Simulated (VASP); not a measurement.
SnTeSe, 3 atoms in the cell. The cell holds a slab with vacuum, 3 atoms: a = 3.906 Å, b = 3.906 Å, c = 30.337 Å, α = 90.00°, β = 90.00°, γ = 120.00°. 

| Quantity | Value |
| --- | --- |
| Program | VASP 6.6.1 |
| Task | single point |
| Functional | PBEsol |
| Potentials or basis | VASP PAW PBE potentials, release 64 (Sn_d, Se, Te) |
| Cutoff | 520 eV |
| k mesh | 6 × 6 × 1 |
| Occupations | fermi-dirac, width 0.02 eV |
| Spin | no spin polarisation |
| Dipole correction | yes |
| Further INCAR settings | ALGO = Normal; EDIFF = 1e-06; NBANDS = 20 |

Potentials or basis: VASP PAW PBE potentials, release 64 (Sn_d, Se, Te).

The run is started by

```bash
$ cat potpaw_PBE.64/Sn_d/POTCAR potpaw_PBE.64/Se/POTCAR potpaw_PBE.64/Te/POTCAR > POTCAR
$ mpirun -np 1 vasp_std > vasp.out
```

Hardware: 1 thread of Intel(R) Xeon(R) 6975P-C (Granite Rapids), with other jobs on the host.

**Question.** Estimate the wall time of this run.

**Answer.** It took 87 s on 1 thread of Intel(R) Xeon(R) 6975P-C (Granite Rapids) (shared host), peak memory 0.51 GiB. Counts: scf iterations 23, k points 7.
